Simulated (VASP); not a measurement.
# Ta3Si2 (R-3m) in VASP: notebook

Ta3Si2 is run at these levels: PBE; tasks: single point, relaxation of cell and atoms.

Everything below comes from runs of VASP 6.6.1. Logs are shortened: lines on timing, memory, paths and dates and some standing lists are left out, and cuts for length are marked.

### 1 The cell of the first run

Symmetry: R-3m, No. 166, trigonal system. The conventional cell has a = 3.429 Å, b = 3.429 Å, c = 23.845 Å, α = 90.00°, β = 90.00°, γ = 120.00°. Within 3.6 Å of Ta (site symmetry -3m) lie 6 Si at 2.54 Å and 12 Ta at 3.43 to 3.56 Å. Within 3.2 Å of Ta (site symmetry 3m) lie 3 Si at 2.40 Å and 3 Ta at 2.84 Å. Si (site symmetry 3m) has 6 Ta at 2.40 to 2.54 Å within 3.2 Å.

### 2 Single point, PBE

Input file INCAR:

```
PREC     = Accurate       # precision mode
ENCUT    = 520            # plane-wave cutoff, eV
EDIFF    = 1E-6           # SCF threshold, eV
ISMEAR   = 0              # smearing method
SIGMA    = 0.1            # smearing width, eV
LREAL    = F              # projectors in reciprocal space
LASPH    = T              # aspherical terms in the spheres
NELM     = 80             # most SCF steps
ALGO     = Fast           # electronic algorithm
ISIF     = 2              # what is computed and relaxed
LWAVE    = F              # write WAVECAR
LCHARG   = F              # write CHGCAR
GGA      = PE             # functional
NBANDS   = 28             # bands
```

Input file KPOINTS:

```
Automatic mesh
0
Gamma
  6 6 6
```

Input file POSCAR:

```
Ta3Si2
1.0
    1.7146575883      0.9899580201      7.9483076914
   -1.7146575883      0.9899580201      7.9483076914
    0.0000000000     -1.9799160403      7.9483076914
Ta Si
3 2
Direct
    0.0000000000      0.0000000000      0.0000000000
    0.2095000000      0.2095000000      0.2095000000
    0.7905000000      0.7905000000      0.7905000000
    0.4000000000      0.4000000000      0.4000000000
    0.6000000000      0.6000000000      0.6000000000
```

Potentials or basis: VASP PAW PBE potentials, release 64 (Ta_pv, Si).

Started as:

```
$ cat potpaw_PBE.64/Ta_pv/POTCAR potpaw_PBE.64/Si/POTCAR > POTCAR
$ mpirun -np 1 vasp_std > vasp.out
```

OUTCAR:

```text
PREC = Accurate
   ENCUT = 520
   EDIFF = 1E-6
   ISMEAR = 0
   LREAL = F
   LASPH = T
   NELM = 80
   ISIF = 2
   GGA = PE

 ion  position               nearest neighbor table
   1  0.000  0.000  0.000-   5 2.54   4 2.54   5 2.54   5 2.54   4 2.54   4 2.54   2 3.56   3 3.56
                             2 3.56   3 3.56   2 3.56   3 3.56
   2  0.209  0.209  0.209-   5 2.40   5 2.40   5 2.40   3 2.84   3 2.84   3 2.84   1 3.56   1 3.56
                             1 3.56
   3  0.791  0.791  0.791-   4 2.40   4 2.40   4 2.40   2 2.84   2 2.84   2 2.84   1 3.56   1 3.56
                             1 3.56
   4  0.400  0.400  0.400-   3 2.40   3 2.40   3 2.40   1 2.54   1 2.54   1 2.54
   5  0.600  0.600  0.600-   2 2.40   2 2.40   2 2.40   1 2.54   1 2.54   1 2.54

  LATTYP: Found a trigonal (rhomboedric) cell.
 ALAT       =     8.1911942160
 COS(alpha) =     0.9123624232

  Lattice vectors:

 A1 = (   1.7146575883,   0.9899580201,   7.9483076914)
 A2 = (  -1.7146575883,   0.9899580201,   7.9483076914)
 A3 = (   0.0000000000,  -1.9799160403,   7.9483076914)

Analysis of symmetry for initial positions (statically):
=====================================================================
 Subroutine PRICEL returns:
 Original cell was already a primitive cell.

 Routine SETGRP: Setting up the symmetry group for a
 trigonal (rhombohedral) supercell.

 Subroutine GETGRP returns: Found 12 space group operations
 (whereof 12 operations were pure point group operations)
 out of a pool of 12 trial point group operations.

The static configuration has the point symmetry D_3d.

Analysis of symmetry for dynamics (positions and initial velocities):
=====================================================================
 Subroutine PRICEL returns:
 Original cell was already a primitive cell.

 Routine SETGRP: Setting up the symmetry group for a
 trigonal (rhombohedral) supercell.

 Subroutine GETGRP returns: Found 12 space group operations
 (whereof 12 operations were pure point group operations)
 out of a pool of 12 trial point group operations.

The dynamic configuration has the point symmetry D_3d.

 Subroutine INISYM returns: Found 12 space group operations
 (whereof 12 operations are pure point group operations),
 and found     1 'primitive' translations

----------------------------------------------------------------------------------------

                                     Primitive cell

  volume of cell :      80.9506

  direct lattice vectors                    reciprocal lattice vectors
     1.714657588  0.989958020  7.948307691     0.291603410  0.168357307  0.041937648
    -1.714657588  0.989958020  7.948307691    -0.291603410  0.168357307  0.041937648
     0.000000000 -1.979916040  7.948307691     0.000000000 -0.336714615  0.041937648

  length of vectors
     8.191194216  8.191194216  8.191194216     0.339316221  0.339316221  0.339316221

  position of ions in fractional coordinates (direct lattice)
     0.000000000  0.000000000  0.000000000
     0.209500000  0.209500000  0.209500000
     0.790500000  0.790500000  0.790500000
     0.400000000  0.400000000  0.400000000
     0.600000000  0.600000000  0.600000000

  ion indices of the primitive-cell ions
   primitive index   ion index
                 1           1
                 2           2
                 3           3
                 4           4
                 5           5

----------------------------------------------------------------------------------------

 KPOINTS: Automatic mesh

Automatic generation of k-mesh.
 Grid dimensions read from file:
 generate k-points for:    6    6    6

 Generating k-lattice:

  Cartesian coordinates                     Fractional coordinates (reciprocal lattice)
     0.048600568  0.028059551  0.006989608     0.166666667  0.000000000  0.000000000
    -0.048600568  0.028059551  0.006989608     0.000000000  0.166666667  0.000000000
     0.000000000 -0.056119102  0.006989608     0.000000000  0.000000000  0.166666667

  Length of vectors
     0.056552704  0.056552704  0.056552704

[... 53 lines left out ...]
      2     -27.2508      2.00000
      3     -27.1312      2.00000
      4     -27.0631      2.00000
      5     -27.0059      2.00000
      6     -26.8536      2.00000
[... 20 lines left out ...]
     27      10.7331      0.00000
     28      11.0696      0.00000

 k-point     4 :       0.5000    0.0000   -0.0000
  band No.  band energies     occupation
      1     -27.3132      2.00000
      2     -27.2445      2.00000
      3     -27.1444      2.00000
      4     -27.0817      2.00000
      5     -27.0676      2.00000
      6     -26.8760      2.00000
[... 20 lines left out ...]
     27      11.1713      0.00000
     28      11.2006      0.00000

 k-point     5 :       0.1667    0.1667   -0.0000
  band No.  band energies     occupation
      1     -27.2683      2.00000
      2     -27.1524      2.00000
      3     -27.1045      2.00000
      4     -27.0557      2.00000
      5     -26.8686      2.00000
      6     -26.8057      2.00000
[... 20 lines left out ...]
     27      10.4289      0.00000
     28      10.7988      0.00000

 k-point     6 :       0.3333    0.1667   -0.0000
  band No.  band energies     occupation
      1     -27.2541      2.00000
      2     -27.2235      2.00000
      3     -27.1357      2.00000
      4     -27.0525      2.00000
      5     -26.9565      2.00000
      6     -26.8714      2.00000
[... 463 lines left out ...]
      5     -27.0399      2.00000
      6     -26.9245      2.00000
[... 20 lines left out ...]
     27      10.7628      0.00000
     28      10.9483      0.00000

 k-point    22 :      -0.1667    0.3333    0.1667
  band No.  band energies     occupation
      1     -27.2877      2.00000
      2     -27.2387      2.00000
      3     -27.1740      2.00000
      4     -27.0678      2.00000
      5     -27.0340      2.00000
      6     -26.9234      2.00000
[... 20 lines left out ...]
     27      10.7715      0.00000
     28      10.9886      0.00000

 k-point    23 :       0.5000    0.5000    0.1667
  band No.  band energies     occupation
      1     -27.2614      2.00000
      2     -27.2456      2.00000
      3     -27.1315      2.00000
      4     -27.0612      2.00000
      5     -27.0161      2.00000
      6     -26.8528      2.00000
[... 20 lines left out ...]
     27      10.7316      0.00000
     28      10.7865      0.00000

 k-point    24 :      -0.3333    0.5000    0.1667
  band No.  band energies     occupation
      1     -27.2870      2.00000
      2     -27.2333      2.00000
      3     -27.1757      2.00000
      4     -27.0684      2.00000
      5     -27.0396      2.00000
      6     -26.9246      2.00000
[... 20 lines left out ...]
     27      10.8324      0.00000
     28      10.9079      0.00000

 [... further k-points ...]

------------------------ aborting loop because EDIFF is reached ----------------------------------------

  FORCE on cell =-STRESS in cart. coord.  units (eV):
  Direction    XX          YY          ZZ          XY          YZ          ZX
  --------------------------------------------------------------------------------------
  -------------------------------------------------------------------------------------
  Total        8.0582820      8.0582820      9.5811402      0.0000000     -0.0000000      0.0000000
  in kB      159.4898088    159.4898088    189.6302734      0.0000000     -0.0000000      0.0000000
  external PRESSURE =     169.5366303 kB  Pullay stress =       0.0000000 kB

 VOLUME and BASIS-vectors are now :
 -----------------------------------------------------------------------------
  energy-cutoff  :      520.00
  volume of cell :       80.95
      direct lattice vectors                 reciprocal lattice vectors
     1.714657588  0.989958020  7.948307691     0.291603410  0.168357307  0.041937648
    -1.714657588  0.989958020  7.948307691    -0.291603410  0.168357307  0.041937648
     0.000000000 -1.979916040  7.948307691     0.000000000 -0.336714615  0.041937648

 POSITION                                       TOTAL-FORCE (eV/Angst)
 -----------------------------------------------------------------------------------
      0.00000      0.00000      0.00000         0.000000     -0.000000     -0.000000
      0.00000     -0.00000      4.99551        -0.000000      0.000000     -1.126966
      0.00000     -0.00000     18.84941        -0.000000     -0.000000      1.126966
      0.00000     -0.00000      9.53797        -0.000000      0.000000     -1.976699
      0.00000     -0.00000     14.30695        -0.000000     -0.000000      1.976699
 -----------------------------------------------------------------------------------
    total drift:                                0.000000     -0.000000     -0.000000

  FREE ENERGIE OF THE ION-ELECTRON SYSTEM (eV)
  ---------------------------------------------------
  free  energy   TOTEN  =       -45.7904641425 eV

  energy  without entropy=      -45.7822738596  energy(sigma->0) =      -45.78636900
```

It took 3.4 min on 1 thread of Intel Xeon 6975P-C (Granite Rapids), shared host; peak memory 0.6 GiB.

Results:

```
Free energy            : -45.7905 eV
Pressure               : 17.0 GPa
Largest force          : 1.977 eV/Å
Band gap on the k mesh : zero (an odd number of electrons rules out a gap without spin polarisation)
```

Forces in eV/Å, atoms in the order of the input:
```
Ta   0.000  0.000  0.000
Ta   0.000  0.000 -1.127
Ta   0.000  0.000  1.127
Si   0.000  0.000 -1.977
Si   0.000  0.000  1.977
```

Stress tensor (GPa, compression positive):
```
15.95  0.00  0.00
 0.00 15.95  0.00
 0.00  0.00 18.96
```

Levels at points of the mesh, in eV from the Fermi level:
```
           k point  band 18  band 19  band 20  band 21  band 22  band 23
(0.00, 0.00, 0.00)    -1.57    -0.87    -0.87    -0.31    -0.31     0.84
(0.50, 0.00, 0.00)    -1.74    -1.14    -0.44     0.08     0.09     2.23
(0.50, 0.50, 0.00)    -2.15    -1.90     0.07     0.85     1.15     1.95
(0.50, 0.50, 0.50)    -2.15    -1.16    -1.16     0.44     0.44     0.81
```

Caveat: the cell stands under pressure; spin-orbit coupling is left out, which moves the levels of the heavy elements; forces of over 1 eV/Å act on the atoms, so gaps and moduli don't describe the material at rest.

### 3 Single point, PBE

This run uses another cell than the first one, of 17.50 Å³/atom.

Changes to INCAR since step 2:

```diff
@@ -7,4 +7,4 @@
 LASPH    = T              # aspherical terms in the spheres
-NELM     = 80             # most SCF steps
-ALGO     = Fast           # electronic algorithm
+NELM     = 100            # most SCF steps
+ALGO     = Normal         # electronic algorithm
 ISIF     = 2              # what is computed and relaxed
```

KPOINTS is that of step 2.

Input file POSCAR:

```
Ta3Si2
1.0
    1.7245836552      0.9956888376      8.4911410531
   -1.7245836552      0.9956888376      8.4911410531
    0.0000000000     -1.9913776752      8.4911410531
Ta Si
3 2
Direct
    0.0000000000      0.0000000000      0.0000000000
    0.2074404268      0.2074404268      0.2074404268
    0.7925595732      0.7925595732      0.7925595732
    0.3965594002      0.3965594002      0.3965594002
    0.6034405998      0.6034405998      0.6034405998
```

Potentials or basis: VASP PAW PBE potentials, release 64 (Ta_pv, Si).

Started as:

```
$ cat potpaw_PBE.64/Ta_pv/POTCAR potpaw_PBE.64/Si/POTCAR > POTCAR
$ mpirun -np 1 vasp_std > vasp.out
```

It took 4 min on 1 thread of Intel Xeon 6975P-C (Granite Rapids), shared host; peak memory 0.69 GiB.

It converged, with:

```yaml
Free_energy: -46.3646 eV
Pressure: 0.2 GPa
Largest_force: 0.044 eV/Å
Band_gap_on_the_k_mesh: zero (an odd number of electrons rules out a gap without spin polarisation)
```

Forces in eV/Å, atoms in the order of the input:
```
Ta   0.000  0.000  0.000
Ta   0.000  0.000 -0.044
Ta   0.000  0.000  0.044
Si   0.000  0.000 -0.003
Si   0.000  0.000  0.003
```

Levels at points of the mesh, in eV from the Fermi level:
```tsv
k point	band 17	band 18	band 19	band 20	band 21	band 22	band 23	band 24
(0.00, 0.00, 0.00)	-0.89	-0.89	-0.74	-0.74	0.07	0.07	1.02	1.24
(0.50, 0.00, 0.00)	-2.55	-1.52	-0.64	-0.53	-0.37	0.02	1.62	2.70
(0.50, 0.50, 0.00)	-2.26	-1.73	-1.64	0.25	0.29	0.67	1.89	2.31
(0.50, 0.50, 0.50)	-1.45	-1.45	-0.75	-0.75	0.56	0.56	0.96	1.67
```

Caveat: spin-orbit coupling is left out, which moves the levels of the heavy elements.

### 4 Relaxation of cell and atoms, PBE

Input file INCAR:

```
PREC = Accurate
ENCUT = 600
EDIFF = 1E-6
ISMEAR = 0
SIGMA = 0.1
LREAL = False
LASPH = True
NELM = 60
ALGO = Normal
ISIF = 3
LWAVE = False
LCHARG = False
GGA = PE
IBRION = 2
NSW = 90
EDIFFG = -0.04
```

KPOINTS is that of step 3.

Input file POSCAR:

```
Ta3Si2
1.0
    1.7146575883      0.9899580201      7.9483076914
   -1.7146575883      0.9899580201      7.9483076914
    0.0000000000     -1.9799160403      7.9483076914
Ta Si
3 2
Direct
    0.0000000000      0.0000000000      0.0000000000
    0.2095000000      0.2095000000      0.2095000000
    0.7905000000      0.7905000000      0.7905000000
    0.4000000000      0.4000000000      0.4000000000
    0.6000000000      0.6000000000      0.6000000000
```

Started as:

```
$ cat potpaw_PBE.64/Ta_pv/POTCAR potpaw_PBE.64/Si/POTCAR > POTCAR
$ mpirun -np 1 vasp_std > vasp.out
```

Run time: 27 min. Hardware: 1 thread of Intel Xeon 6975P-C (Granite Rapids), shared host; peak memory 0.79 GiB.

Results (log left out):

```
Free energy                           : -46.3644 eV
Relaxed volume                        : 17.53 Å³/atom
Relaxed cell                          : a = 8.733 Å, b = 8.733 Å, c = 8.733 Å, α = 22.79°, β = 22.79°, γ = 22.79°
Space group after relaxing (to 0.1 Å) : R-3m (No. 166)
Energy gained by relaxing             : 114.6 meV/atom
Ionic steps                           : 13
Pressure after relaxing               : -0.2 GPa
Largest force after relaxing          : 0.040 eV/Å
Band gap on the k mesh                : zero (an odd number of electrons rules out a gap without spin polarisation)
```

Forces in eV/Å, atoms in the order of the input:
```
Ta   0.000  0.000  0.000
Ta   0.000  0.000 -0.040
Ta   0.000  0.000  0.040
Si   0.000  0.000 -0.039
Si   0.000  0.000  0.039
```

The path:
```csv
step,energy change (eV),largest force (eV/Å),pressure (GPa),volume (Å³)
1,0.0000,1.9765,16.96,80.95
2,0.4633,0.3219,-18.75,102.73
3,-0.4896,0.7536,-2.22,89.21
4,-0.4909,0.7937,-1.52,88.81
5,-0.5525,0.1422,0.01,87.83
6,-0.5579,0.1171,0.68,87.47
7,-0.5667,0.1375,-0.79,88.12
8,-0.5667,0.1364,-0.71,88.08
9,-0.5698,0.1611,0.44,87.41
10,-0.5698,0.1514,0.32,87.48
11,-0.5722,0.0982,0.08,87.57
12,-0.5730,0.0438,-0.19,87.67
13,-0.5730,0.0398,-0.17,87.66
```

Final structure:
```yaml
crystal:
  lattice:
    - [1.72522, 0.99605, 8.50238]
    - [-1.72522, 0.99605, 8.50238]
    - [0.00000, -1.99211, 8.50238]
  atoms:
    - { symbol: Ta, position: [0.00000, 0.00000, 0.00000] }
    - { symbol: Ta, position: [0.20738, 0.20738, 0.20738] }
    - { symbol: Ta, position: [0.79262, 0.79262, 0.79262] }
    - { symbol: Si, position: [0.39666, 0.39666, 0.39666] }
    - { symbol: Si, position: [0.60334, 0.60334, 0.60334] }
```

Levels at points of the mesh, in eV from the Fermi level:
```
           k point  band 18  band 19  band 20  band 21  band 22  band 23
(0.00, 0.00, 0.00)    -0.89    -0.74    -0.74     0.08     0.08     1.03
(0.50, 0.00, 0.00)    -1.51    -0.63    -0.54    -0.37     0.02     1.61
(0.50, 0.50, 0.00)    -1.72    -1.64     0.24     0.30     0.67     1.89
(0.50, 0.50, 0.50)    -1.44    -0.75    -0.75     0.56     0.56     0.96
```

Caveat: spin-orbit coupling is left out, which moves the levels of the heavy elements.

### 5 Single point, PBE

This run uses another cell than the first one, of 17.51 Å³/atom.

Input file INCAR:

```
SYSTEM = Ta3Si2
PREC = Accurate
ENCUT = 520
EDIFF = 1E-6
ISMEAR = 0
SIGMA = 0.1
LREAL = .FALSE.
LASPH = .TRUE.
NELM = 80
ALGO = Fast
ISIF = 2
LWAVE = .FALSE.
LCHARG = .FALSE.
GGA = PE
NBANDS = 28
```

Input file KPOINTS:

```
regular mesh
0
G
  12 12 12
  0 0 0
```

Input file POSCAR:

```
Ta3Si2
1.0
    1.7239469724      0.9953212486      8.5021058856
   -1.7239469724      0.9953212486      8.5021058856
    0.0000000000     -1.9906424971      8.5021058856
Ta Si
3 2
Direct
    0.0000000000      0.0000000000      0.0000000000
    0.2076069300      0.2076069300      0.2076069300
    0.7923930700      0.7923930700      0.7923930700
    0.3964522336      0.3964522336      0.3964522336
    0.6035477664      0.6035477664      0.6035477664
```

Started as:

```
$ cat potpaw_PBE.64/Ta_pv/POTCAR potpaw_PBE.64/Si/POTCAR > POTCAR
$ mpirun -np 1 vasp_std > vasp.out
```

Wall time 27 min (1 thread of Intel Xeon 6975P-C (Granite Rapids), shared host); peak memory 0.97 GiB.

Results (log left out):

```yaml
Free_energy: -46.3489 eV
Pressure: 0.1 GPa
Largest_force: 0.024 eV/Å
Band_gap_on_the_k_mesh: zero (an odd number of electrons rules out a gap without spin polarisation)
```

Forces in eV/Å, atoms in the order of the input:
```
Ta   0.000  0.000  0.000
Ta   0.000  0.000 -0.024
Ta   0.000  0.000  0.024
Si   0.000  0.000 -0.002
Si   0.000  0.000  0.002
```

Levels at points of the mesh, in eV from the Fermi level:
| k point | band 17 | band 18 | band 19 | band 20 | band 21 | band 22 | band 23 | band 24 |
| --- | --- | --- | --- | --- | --- | --- | --- | --- |
| (0.00, 0.00, 0.00) | -0.98 | -0.98 | -0.81 | -0.81 | 0.00 | 0.00 | 0.90 | 1.15 |
| (0.50, 0.00, 0.00) | -2.62 | -1.60 | -0.72 | -0.62 | -0.45 | -0.05 | 1.52 | 2.64 |
| (0.50, 0.50, 0.00) | -2.34 | -1.81 | -1.72 | 0.18 | 0.19 | 0.57 | 1.81 | 2.24 |
| (0.50, 0.50, 0.50) | -1.52 | -1.52 | -0.83 | -0.83 | 0.49 | 0.49 | 0.83 | 1.57 |

Caveat: spin-orbit coupling is left out, which moves the levels of the heavy elements.

### 6 Overview

```csv
task,cell,k mesh,cutoff (eV),gap on the mesh (eV),pressure (GPa),largest force (eV/Å)
single point,"a = 8.191 Å, angles 24.2°, 5 atoms, atomic positions A",6 × 6 × 6,520,none,17.0,1.98
single point,"a = 8.722 Å, angles 22.8°, 5 atoms, atomic positions B",6 × 6 × 6,520,none,0.2,0.04
relaxation of cell and atoms,"relaxed from a = 8.191 Å, angles 24.2°, 5 atoms, atomic positions A",6 × 6 × 6,600,none,-0.2,0.04
single point,"a = 8.732 Å, angles 22.8°, 5 atoms, atomic positions C",12 × 12 × 12,520,none,0.1,0.02
```

Alike in all rows: level PBE; potentials or basis VASP PAW PBE potentials, release 64 (Ta_pv, Si); no spin polarisation; smearing gaussian 0.1 eV.

Caveats: spin-orbit coupling is left out, which moves the levels of the heavy elements; the cell stands under pressure (at least some runs); forces of over 1 eV/Å act on the atoms, so gaps and moduli don't describe the material at rest (at least some runs).

Absolute energies hang on the potentials; compare differences alone.
